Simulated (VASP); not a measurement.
Wanted: the native input for a VASP 6.6.1 run.

| Property | Result |
| --- | --- |
| Task | single point |
| Functional | PBE |
| Dispersion | D3(BJ) |
| Potentials or basis | VASP PAW PBE potentials, release 64 (Al, As) |
| Cutoff | 400 eV |
| k mesh | 9 × 9 × 1 |
| Occupations | gaussian, width 0.05 eV |
| Spin | no spin polarisation |
| Dipole correction | yes |
| Further INCAR settings | ALGO = Normal; EDIFF = 1e-06; NBANDS = 16; NELMDL = -8 |

The structure of AlAs lies in POSCAR:

```
AlAs
1.0
    4.0381638196      0.0000000000      0.0000000000
   -2.0190819098      3.4971524524      0.0000000000
    0.0000000000      0.0000000000     18.4172774201
Al As
2 2
Direct
    0.3333333333      0.6666666667      0.2692384220
    0.6666666667      0.3333333333      0.4716917285
    0.6666666667      0.3333333333      0.2443357885
    0.3333333333      0.6666666667      0.4467890950
```

These files were run (other wordings do the same):

INCAR

```
SYSTEM = AlAs
PREC = Accurate
ENCUT = 400
EDIFF = 1E-6
ISMEAR = 0
SIGMA = 0.05
LREAL = .False.
LASPH = .True.
NELM = 120
ALGO = Normal
ISIF = 2
LWAVE = .False.
LCHARG = .False.
LDIPOL = .True.
IDIPOL = 3
DIPOL = 0.5 0.5 0.358
GGA = PE
IVDW = 12
NBANDS = 16
GGA_COMPAT = .False.
NELMDL = -8
```

KPOINTS

```
Automatic mesh
0
Gamma
  9 9 1
  0 0 0
```

Potentials or basis: VASP PAW PBE potentials, release 64 (Al, As).

Command:

```console
$ cat potpaw_PBE.64/Al/POTCAR potpaw_PBE.64/As/POTCAR > POTCAR
$ mpirun -np 1 vasp_std > vasp.out
```

Results of the run:

| Quantity | Value |
| --- | --- |
| Largest force | 0.410 eV/Å |
| Band gap on the k mesh | 0.99 eV (least direct gap 1.10 eV) |
| Dispersion energy per atom | -0.194 eV |

Wall time 54 s on 1 thread of Intel Xeon 8481C (shared host), peak memory 0.3 GiB.
